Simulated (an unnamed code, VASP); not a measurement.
# In2O3 in VASP and in the unnamed code

The input INCAR:

```
PREC = Accurate ; ENCUT = 600
EDIFF = 1E-6 ; ISMEAR = 0
SIGMA = 0.01 ; LREAL = Auto
LASPH = T ; NELM = 60
ALGO = Normal ; ISIF = 3
LWAVE = F ; LCHARG = F
GGA = PE ; IBRION = 2
NSW = 80 ; EDIFFG = -0.01
LUSENCCL = F
```

The input KPOINTS:

```
Automatic mesh
0
Gamma
  2 2 2
```

POSCAR

```
In2O3
1.0
   -5.0585000000      5.0585000000      5.0585000000
    5.0585000000     -5.0585000000      5.0585000000
    5.0585000000      5.0585000000     -5.0585000000
In O
16 24
Direct
    0.5000000000      0.5000000000      0.5000000000
    0.5000000000      0.0000000000      0.0000000000
    0.0000000000      0.5000000000      0.0000000000
    0.0000000000      0.0000000000      0.5000000000
    0.2500000000      0.7163000000      0.4663000000
    0.7500000000      0.7837000000      0.0337000000
    0.4663000000      0.2500000000      0.7163000000
    0.0337000000      0.7500000000      0.7837000000
    0.7163000000      0.4663000000      0.2500000000
    0.7837000000      0.0337000000      0.7500000000
    0.7500000000      0.2837000000      0.5337000000
    0.2500000000      0.2163000000      0.9663000000
    0.5337000000      0.7500000000      0.2837000000
    0.9663000000      0.2500000000      0.2163000000
    0.2837000000      0.5337000000      0.7500000000
    0.2163000000      0.9663000000      0.2500000000
    0.5354000000      0.7708000000      0.5470000000
    0.7238000000      0.9884000000      0.9530000000
    0.9646000000      0.5116000000      0.2354000000
    0.7762000000      0.7292000000      0.2646000000
    0.5470000000      0.5354000000      0.7708000000
    0.9530000000      0.7238000000      0.9884000000
    0.2354000000      0.9646000000      0.5116000000
    0.2646000000      0.7762000000      0.7292000000
    0.7708000000      0.5470000000      0.5354000000
    0.9884000000      0.9530000000      0.7238000000
    0.5116000000      0.2354000000      0.9646000000
    0.7292000000      0.2646000000      0.7762000000
    0.4646000000      0.2292000000      0.4530000000
    0.2762000000      0.0116000000      0.0470000000
    0.0354000000      0.4884000000      0.7646000000
    0.2238000000      0.2708000000      0.7354000000
    0.4530000000      0.4646000000      0.2292000000
    0.0470000000      0.2762000000      0.0116000000
    0.7646000000      0.0354000000      0.4884000000
    0.7354000000      0.2238000000      0.2708000000
    0.2292000000      0.4530000000      0.4646000000
    0.0116000000      0.0470000000      0.2762000000
    0.4884000000      0.7646000000      0.0354000000
    0.2708000000      0.7354000000      0.2238000000
```

Input for the unnamed code:

```yaml
crystal:
  lattice:
    - [-5.0585, 5.0585, 5.0585]
    - [5.0585, -5.0585, 5.0585]
    - [5.0585, 5.0585, -5.0585]
  atoms:
    - { symbol: In, position: [0.5, 0.5, 0.5] }
    - { symbol: In, position: [0.5, 0.0, 0.0] }
    - { symbol: In, position: [0.0, 0.5, 0.0] }
    - { symbol: In, position: [0.0, 0.0, 0.5] }
    - { symbol: In, position: [0.25, 0.7163, 0.4663] }
    - { symbol: In, position: [0.75, 0.7837, 0.0337] }
    - { symbol: In, position: [0.4663, 0.25, 0.7163] }
    - { symbol: In, position: [0.0337, 0.75, 0.7837] }
    - { symbol: In, position: [0.7163, 0.4663, 0.25] }
    - { symbol: In, position: [0.7837, 0.0337, 0.75] }
    - { symbol: In, position: [0.75, 0.2837, 0.5337] }
    - { symbol: In, position: [0.25, 0.2163, 0.9663] }
    - { symbol: In, position: [0.5337, 0.75, 0.2837] }
    - { symbol: In, position: [0.9663, 0.25, 0.2163] }
    - { symbol: In, position: [0.2837, 0.5337, 0.75] }
    - { symbol: In, position: [0.2163, 0.9663, 0.25] }
    - { symbol: O, position: [0.5354, 0.7708, 0.547] }
    - { symbol: O, position: [0.7238, 0.9884, 0.953] }
    - { symbol: O, position: [0.9646, 0.5116, 0.2354] }
    - { symbol: O, position: [0.7762, 0.7292, 0.2646] }
    - { symbol: O, position: [0.547, 0.5354, 0.7708] }
    - { symbol: O, position: [0.953, 0.7238, 0.9884] }
    - { symbol: O, position: [0.2354, 0.9646, 0.5116] }
    - { symbol: O, position: [0.2646, 0.7762, 0.7292] }
    - { symbol: O, position: [0.7708, 0.547, 0.5354] }
    - { symbol: O, position: [0.9884, 0.953, 0.7238] }
    - { symbol: O, position: [0.5116, 0.2354, 0.9646] }
    - { symbol: O, position: [0.7292, 0.2646, 0.7762] }
    - { symbol: O, position: [0.4646, 0.2292, 0.453] }
    - { symbol: O, position: [0.2762, 0.0116, 0.047] }
    - { symbol: O, position: [0.0354, 0.4884, 0.7646] }
    - { symbol: O, position: [0.2238, 0.2708, 0.7354] }
    - { symbol: O, position: [0.453, 0.4646, 0.2292] }
    - { symbol: O, position: [0.047, 0.2762, 0.0116] }
    - { symbol: O, position: [0.7646, 0.0354, 0.4884] }
    - { symbol: O, position: [0.7354, 0.2238, 0.2708] }
    - { symbol: O, position: [0.2292, 0.453, 0.4646] }
    - { symbol: O, position: [0.0116, 0.047, 0.2762] }
    - { symbol: O, position: [0.4884, 0.7646, 0.0354] }
    - { symbol: O, position: [0.2708, 0.7354, 0.2238] }
scf:
  occupations: { method: fixed }
output:
  forces: true
  stress: true
hamiltonian:
  xc: pbe
kpoints:
  mp_grid: { grid: [2, 2, 2] }
relax:
  f_tol: 0.01
  max_steps: 60
  cell: { stress_tol: 0.05 }
```

Alike in both runs: task relaxation of cell and atoms; functional PBE; k mesh 2 × 2 × 2; no spin polarisation.

|  | VASP | unnamed code |
| --- | --- | --- |
| version | VASP 6.6.1 | unnamed code |
| potentials or method | VASP PAW PBE potentials, release 64 (In_d, O) | scalar-relativistic, plane waves, PAW |
| plane-wave cutoff (eV) | 600 | 420 |
| occupations | gaussian, width 0.01 eV | fixed |
| valence electrons in the cell | 352 | 352 |

The unnamed code gave:

| Property | Result |
| --- | --- |
| relaxed volume (Å³/atom) | 13.61 |
| relaxed length of the cell vector where the two differ most in proportion (Å) | 8.910 |

Q: What did VASP give for the same quantities?

A: Relaxed volume (Å³/atom): 13.63; relaxed length of the cell vector where the two differ most in proportion (Å): 8.914.

The k mesh is coarse, so the values compare programs but aren't converged.

How long it took:

|  | VASP | unnamed code |
| --- | --- | --- |
| wall time | not given | 10 s |
| run on | 1 MPI rank | 8 threads |
| processor | AMD EPYC 7R13 (Zen 3) | AMD EPYC 9R45 (Zen 5) |
| GPUs | 1 NVIDIA H100 GPU | none |
| launch command | `mpirun -np 1 vasp_std > vasp.out` | `dft run input.yaml --threads 8 --pin off --max-ram 24576MiB --backend cpu --events-out ev --progress --plain --runs-dir out` |

Each run was timed once on a shared host, so it is rough. The unnamed code's time covers its whole relaxation, of 8 steps. The unnamed code was a development build.
